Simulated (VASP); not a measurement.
# TiO2 (Cm) in VASP: single point with PBE+D3(BJ)

Aim: the single point of TiO2 with PBE+D3(BJ).

Everything below comes from runs of VASP 6.6.1. Logs are shortened: lines on timing, memory, paths and dates and some standing lists are left out, and cuts for length are marked.

## Step 1: The cell of the first run

It takes space group Cm (No. 8, monoclinic). The conventional cell has a = 9.889 Å, b = 2.972 Å, c = 10.141 Å, α = 90.00°, β = 90.78°, γ = 90.00°. Ti (site symmetry m) has 4 O at 1.57 to 1.97 Å within 2.1 Å. Ti (site symmetry m) has 6 O at 1.97 Å within 2.6 Å. Within 2.6 Å of Ti (site symmetry m) lie 6 O at 1.97 Å. Within 2.6 Å of Ti (site symmetry m) lie 6 O at 1.97 Å. O (site symmetry m) has 3 Ti at 1.57 to 1.97 Å within 2.1 Å. O (site symmetry m) has 3 Ti at 1.97 Å and 3 O at 2.59 Å within 2.6 Å. Within 2.6 Å of O (site symmetry m) lie 3 Ti at 1.97 Å and 3 O at 2.59 Å. O (site symmetry m) has 3 Ti at 1.97 Å and 2 O at 2.59 Å within 2.6 Å.

## Step 2: Single point, PBE+D3(BJ) (the part above a cut slid along it)

INCAR

```
SYSTEM = TiO2
PREC     = Accurate       ! precision mode
ENCUT    = 600            ! plane-wave cutoff, eV
EDIFF    = 1E-6           ! SCF threshold, eV
ISMEAR   = 0              ! smearing method
SIGMA    = 0.05           ! smearing width, eV
LREAL    = .FALSE.        ! projectors in reciprocal space
LASPH    = .TRUE.         ! aspherical terms in the spheres
NELM     = 120            ! most SCF steps
ALGO     = Normal         ! electronic algorithm
ISIF     = 2              ! what is computed and relaxed
LWAVE    = .FALSE.        ! write WAVECAR
LCHARG   = .FALSE.        ! write CHGCAR
GGA      = PE             ! functional
IVDW     = 12             ! dispersion correction
ISYM     = 0            
NBANDS   = 60             ! bands
GGA_COMPAT= .FALSE.
```

KPOINTS

```
Automatic mesh
0
G
  9 6 3
  0 0 0
```

POSCAR

```
TiO2
1.0
    1.4862023626     -2.5741780023      0.0000000000
    1.4862023626     -0.8580593341     -4.8692577686
   10.1557161443      4.1472867816     -3.2461718457
Ti O
4 8
Direct
   -0.1583416667     -0.6333666667      0.9500500000
    0.4666583333     -0.1333666667      0.2000500000
   -0.0750083333     -0.3000333333      0.4500500000
    0.3833250000     -0.4667000000      0.7000500000
    0.8839287469      0.1319890066      0.1001534995
    0.3422620803     -0.0346776600      0.3501534995
    0.8005954136     -0.2013443267      0.6001534995
    0.2589287469     -0.3680109934      0.8501534995
    0.5910545864      0.7679443267      0.0499465005
    0.0493879197      0.6012776600      0.2999465005
    0.5077212531      0.4346109934      0.5499465005
   -0.0339454136      0.2679443267      0.7999465005
```

Potentials or basis: VASP PAW PBE potentials, release 64 (Ti_sv, O).

Launch:

```bash
cat potpaw_PBE.64/Ti_sv/POTCAR potpaw_PBE.64/O/POTCAR > POTCAR
mpirun -np 1 vasp_std > vasp.out
```

OUTCAR:

```text
SYSTEM = TiO2
   PREC = Accurate
   ENCUT = 600
   EDIFF = 1E-6
   ISMEAR = 0
   LREAL = .FALSE.
   LASPH = .TRUE.
   NELM = 120
   ISIF = 2
   GGA = PE
   IVDW = 12
   ISYM = 0
 IVDW          = 12

 ion  position               nearest neighbor table
   1  0.842  0.367  0.950-   5 1.57   8 1.97   8 1.97  12 1.97
   2  0.467  0.867  0.200-   5 1.97  10 1.97   5 1.97  10 1.97   9 1.97   6 1.97
   3  0.925  0.700  0.450-   6 1.97  11 1.97   6 1.97  11 1.97   7 1.97  10 1.97
   4  0.383  0.533  0.700-   7 1.97  12 1.97   7 1.97  12 1.97  11 1.97   8 1.97
   5  0.884  0.132  0.100-   1 1.57   2 1.97   2 1.97
   6  0.342  0.965  0.350-   3 1.97   3 1.97   2 1.97
   7  0.801  0.799  0.600-   4 1.97   4 1.97   3 1.97
   8  0.259  0.632  0.850-   1 1.97   1 1.97   4 1.97
   9  0.591  0.768  0.050-   2 1.97
  10  0.049  0.601  0.300-   2 1.97   2 1.97   3 1.97
  11  0.508  0.435  0.550-   3 1.97   3 1.97   4 1.97
  12  0.966  0.268  0.800-   4 1.97   4 1.97   1 1.97

IMPORTANT INFORMATION: All symmetrisations will be switched off!
NOSYMM: (Re-)initialisation of all symmetry stuff for point group C_1.

----------------------------------------------------------------------------------------

                                     Primitive cell

  volume of cell :     149.0285

  direct lattice vectors                    reciprocal lattice vectors
     1.486202363 -2.574178002  0.000000000     0.154196139 -0.299448341  0.099832692
     1.486202363 -0.858059334 -4.869257769    -0.056071323 -0.032372794 -0.216779560
    10.155716144  4.147286782 -3.246171846     0.084106985  0.048559191  0.017114176

  length of vectors
     2.972404725  5.162822339 11.440113186     0.351300904  0.226241837  0.098614781

  position of ions in fractional coordinates (direct lattice)
     0.841658333  0.366633333  0.950050000
     0.466658333  0.866633333  0.200050000
     0.924991667  0.699966667  0.450050000
     0.383325000  0.533300000  0.700050000
     0.883928747  0.131989007  0.100153500
     0.342262080  0.965322340  0.350153500
     0.800595414  0.798655673  0.600153500
     0.258928747  0.631989007  0.850153500
     0.591054586  0.767944327  0.049946500
     0.049387920  0.601277660  0.299946500
     0.507721253  0.434610993  0.549946500
     0.966054586  0.267944327  0.799946500

  ion indices of the primitive-cell ions
   primitive index   ion index
                 1           1
                 2           2
                 3           3
                 4           4
                 5           5
                 6           6
                 7           7
                 8           8
                 9           9
                10          10
                11          11
                12          12

----------------------------------------------------------------------------------------

 KPOINTS: Automatic mesh

Automatic generation of k-mesh.
 Grid dimensions read from file:
 generate k-points for:    9    6    3

 Generating k-lattice:

  Cartesian coordinates                     Fractional coordinates (reciprocal lattice)
     0.017132904 -0.033272038  0.011092521     0.111111111  0.000000000 -0.000000000
    -0.009345221 -0.005395466 -0.036129927    -0.000000000  0.166666667  0.000000000
     0.028035662  0.016186397  0.005704725    -0.000000000 -0.000000000  0.333333333

  Length of vectors
     0.039033434  0.037706973  0.032871594

  Shift w.r.t. Gamma in fractional coordinates (k-lattice)
     0.000000000  0.000000000  0.000000000

 -----------------------------------------------------------------------------
|                                                                             |
|           W    W    AA    RRRRR   N    N  II  N    N   GGGG   !!!           |
|           W    W   A  A   R    R  NN   N  II  NN   N  G    G  !!!           |
|           W    W  A    A  R    R  N N  N  II  N N  N  G       !!!           |
|           W WW W  AAAAAA  RRRRR   N  N N  II  N  N N  G  GGG   !            |
|           WW  WW  A    A  R   R   N   NN  II  N   NN  G    G                |
|           W    W  A    A  R    R  N    N  II  N    N   GGGG   !!!           |
|                                                                             |
|     Your reciprocal lattice and k-lattice belong to different lattice       |
|     classes:                                                                |
|                                                                             |
|        The reciprocal lattice is base-centered monoclinic,                  |
|        whereas your k-lattice is triclinic.                                 |
|                                                                             |
|     Results are often still useful ...                                      |
|                                                                             |
 -----------------------------------------------------------------------------

 WARNING: IBZKPT: internal override: KBLOWUP is changed to .FALSE.
      ... skipping the blow-up phase ...

 Subroutine IBZKPT returns following result:
 ===========================================

 Found     82 irreducible k-points:

 Following reciprocal coordinates:
            Coordinates               Weight
  0.000000  0.000000  0.000000      1.000000
  0.111111 -0.000000  0.000000      2.000000
  0.222222  0.000000 -0.000000      2.000000
  0.333333  0.000000 -0.000000      2.000000
  0.444444  0.000000 -0.000000      2.000000
 -0.000000  0.166667 -0.000000      2.000000
[... 16 lines left out ...]
 -0.111111  0.333333 -0.000000      2.000000
 -0.000000  0.500000 -0.000000      1.000000
 [... further k-points ...]
   k-points           NKPTS =     82   k-points in BZ     NKDIM =     82   number of bands    NBANDS=     60
   number of dos      NEDOS =    301   number of ions     NIONS =     12
   total plane-waves  NPLWV =  96768
   dimension x,y,z NGX =    24 NGY =   42 NGZ =   96
   dimension x,y,z NGXF=    48 NGYF=   84 NGZF=  192
   ions per type =               4   8
   NGX,Y,Z   is equivalent  to a cutoff of  13.42, 13.52, 13.95 a.u.
   NGXF,Y,Z  is equivalent  to a cutoff of  26.85, 27.05, 27.90 a.u.
 SYSTEM =  TiO2
   PREC   = accura    normal or accurate (medium, high low for compatibility)
   ISTART =      0    job   : 0-new  1-cont  2-samecut
   ICHARG =      2    charge: 1-file 2-atom 10-const
   ISPIN  =      1    spin polarized calculation?
   LNONCOLLINEAR =      F non collinear calculations
   LSORBIT =      F    spin-orbit coupling
   LASPH  =      T    aspherical Exc in radial PAW
   ENCUT  =  600.0 eV  44.10 Ry    6.64 a.u.   5.94 10.31 22.85*2*pi/ulx,y,z
   NELM   =    120;   NELMIN=  2; NELMDL= -5     # of ELM steps
   EDIFF  = 0.1E-05   stopping-criterion for ELM
   LREAL  =      F    real-space projection
   EDIFFG = 0.1E-04   stopping-criterion for IOM
   NSW    =      0    number of steps for IOM
   IBRION =     -1    ionic relax: 0-MD 1-quasi-New 2-CG
   NFREE  =      0    steps in history (QN), initial steepest desc. (CG)
   ISIF   =      2    stress and relaxation
   ISYM   =      0    0-nonsym 1-usesym 2-fastsym
   POTIM  = 0.5000    time-step for ionic-motion
   TEBEG  =    0.0;   TEEND  =   0.0 temperature during run
   PSTRESS=    0.0 pullay stress
   NELECT =      96.0000    total number of electrons
   NUPDOWN=      -1.0000    fix difference up-down
   EMIN   =  10.00;   EMAX   =-10.00  energy-range for DOS
   EFERMI =   0.00;   METHOD = LEGACY
   ISMEAR =     0;   SIGMA  =   0.05  broadening in eV -4-tet -1-fermi 0-gaus
   EFERMI_NEDOS =   21; number of points for ismear=-14 and -15
   IALGO  =     38    algorithm
   IMIX   =      4    mixing-type and parameters
     AMIX     =   0.40;   BMIX     =  1.00
     AMIX_MAG =   1.60;   BMIX_MAG =  1.00
  volume/ion in A,a.u.               =      12.42        83.81
  Fermi-wavevector in a.u.,A,eV,Ry     =   1.413868  2.671823 27.198349  1.999022
  Thomas-Fermi vector in A             =   2.535469
   LORBIT       =      0    0 simple, 1 ext, 2 COOP (PROOUT), +10 PAW based schemes
   GGA     = PE    functional components
   LHFCALC =     F    Hartree Fock is set to
   AEXX    =    0.0000 exact exchange contribution
   IVDW    =    12    specifies the selected vdW correction
   LEPSILON=     F    determine dielectric tensor
   LRPA    =     F    only Hartree local field effects (RPA)
 non-spin polarized calculation
 Gauss-broadening in eV      SIGMA  =   0.05
  energy-cutoff  :      600.00
  volume of cell :      149.03
 maximum number of plane-waves:      5001
   NGX = 11   NGY = 21   NGZ = 45

 number of electron      96.0000000 magnetization

 Free energy of the ion-electron system (eV)
  ---------------------------------------------------
  ext. energy  EPLUGINS =         0.00000000
  ---------------------------------------------------
  free energy    TOTEN  =      -102.08051127 eV

  energy without entropy =     -102.08051127  energy(sigma->0) =     -102.08051127

 E-fermi :   4.2496     XC(G=0): -10.1530

 val. band max:        4.0193470019   @ k =   0.0000   0.5000   0.3333
 cond. band min:       4.6735744659   @ k =   0.0000   0.0000   0.3333
 fundamental gap:      0.6542274640
 Fermi energy:         4.2496107782

 k-point     1 :       0.0000    0.0000    0.0000
  band No.  band energies     occupation
      1     -54.2059      2.00000
      2     -54.1465      2.00000
      3     -54.0284      2.00000
      4     -53.6335      2.00000
      5     -31.1260      2.00000
      6     -30.5992      2.00000
[... 52 lines left out ...]
     59       6.5444      0.00000
     60       6.8712      0.00000

 k-point     2 :       0.1111   -0.0000    0.0000
  band No.  band energies     occupation
      1     -54.2006      2.00000
      2     -54.1430      2.00000
      3     -54.0241      2.00000
      4     -53.6291      2.00000
      5     -31.1147      2.00000
      6     -30.5926      2.00000
[... 1383 lines left out ...]
      4     -53.6335      2.00000
      5     -31.1232      2.00000
      6     -30.6164      2.00000
[... 52 lines left out ...]
     59       6.5396      0.00000
     60       7.4068      0.00000

 [... further k-points ...]

------------------------ aborting loop because EDIFF is reached ----------------------------------------

 Edisp (eV)   -2.43086

 E8    (eV) :    -0.9476

  FORCE on cell =-STRESS in cart. coord.  units (eV):
  Direction    XX          YY          ZZ          XY          YZ          ZX
  --------------------------------------------------------------------------------------
  -------------------------------------------------------------------------------------
  Total       7.51786     7.88403    -3.15344    -0.31670     4.44050     7.69169
  in kB      80.82310    84.75970   -33.90207    -3.40483    47.73899    82.69190
  external pressure =       43.89 kB  Pullay stress =        0.00 kB

 VOLUME and BASIS-vectors are now :
 -----------------------------------------------------------------------------
  energy-cutoff  :      600.00
  volume of cell :      149.03
      direct lattice vectors                 reciprocal lattice vectors
     1.486202363 -2.574178002  0.000000000     0.154196139 -0.299448341  0.099832692
     1.486202363 -0.858059334 -4.869257769    -0.056071323 -0.032372794 -0.216779560
    10.155716144  4.147286782 -3.246171846     0.084106985  0.048559191  0.017114176

 POSITION                                       TOTAL-FORCE (eV/Angst)
 -----------------------------------------------------------------------------------
     11.44420      1.45896     -4.86926        -7.998790     -4.618222     -5.540495
      4.01319     -1.11522     -4.86926        -2.121306     -1.224837      4.944993
      6.98560     -1.11522     -4.86926        -0.350447     -0.202445     -0.130303
      8.47180      1.45896     -4.86926        -0.605190     -0.349525      0.259633
      2.52699     -1.97328     -0.96780         6.692764      3.864147      1.162454
      5.49939     -0.25716     -5.83706         0.401760      0.232013     -0.271945
      8.47180     -0.25716     -5.83706         0.253936      0.146668     -0.108224
      9.95800      2.31702     -5.83706         1.315429      0.759524      1.237086
      2.52699     -1.97328     -3.90145         1.889606      1.090993     -1.124351
      4.01319      0.60090     -3.90145         0.034079      0.019729     -0.461928
      6.98560      0.60090     -3.90145         0.195895      0.113157      0.076180
      9.95800      0.60090     -3.90145         0.292264      0.168796     -0.043099
 -----------------------------------------------------------------------------------
    total drift:                                0.000486      0.000628     -0.000281

  FREE ENERGIE OF THE ION-ELECTRON SYSTEM (eV)
  ---------------------------------------------------
  free  energy   TOTEN  =      -104.5113755719 eV

  energy  without entropy=     -104.5113755719  energy(sigma->0) =     -104.51137557
```

Run time: 24 min. Hardware: 1 thread of Oxide Virtual Turin-like, shared host; peak memory 0.71 GiB.

Results:

* Free energy: -104.5114 eV
* Pressure: 4.4 GPa
* Largest force: 10.771 eV/Å
* Band gap on the k mesh: 0.65 eV (least direct gap 0.67 eV)
* Dispersion energy per atom: -0.203 eV

Forces in eV/Å, atoms in the order of the input:
```
Ti  -7.999 -4.618 -5.540
Ti  -2.121 -1.225  4.945
Ti  -0.350 -0.202 -0.130
Ti  -0.605 -0.350  0.260
O    6.693  3.864  1.162
O    0.402  0.232 -0.272
O    0.254  0.147 -0.108
O    1.315  0.760  1.237
O    1.890  1.091 -1.124
O    0.034  0.020 -0.462
O    0.196  0.113  0.076
O    0.292  0.169 -0.043
```

Levels at points of the mesh, in eV from the valence-band top:
```tsv
k point	band 45	band 46	band 47	band 48	band 49	band 50	band 51	band 52
(0.00, 0.00, 0.00)	-1.84	-1.26	-0.90	-0.07	0.70	0.97	1.04	1.25
(0.00, 0.50, 0.00)	-2.24	-1.71	-1.20	0.00	0.67	1.01	1.02	1.12
```

Caveat: the cell differs from its parent crystal (the part above a cut slid along it); the stress differs along the axes, from -3 to 8 GPa; forces of over 1 eV/Å act on the atoms, so gaps and moduli don't describe the material at rest.
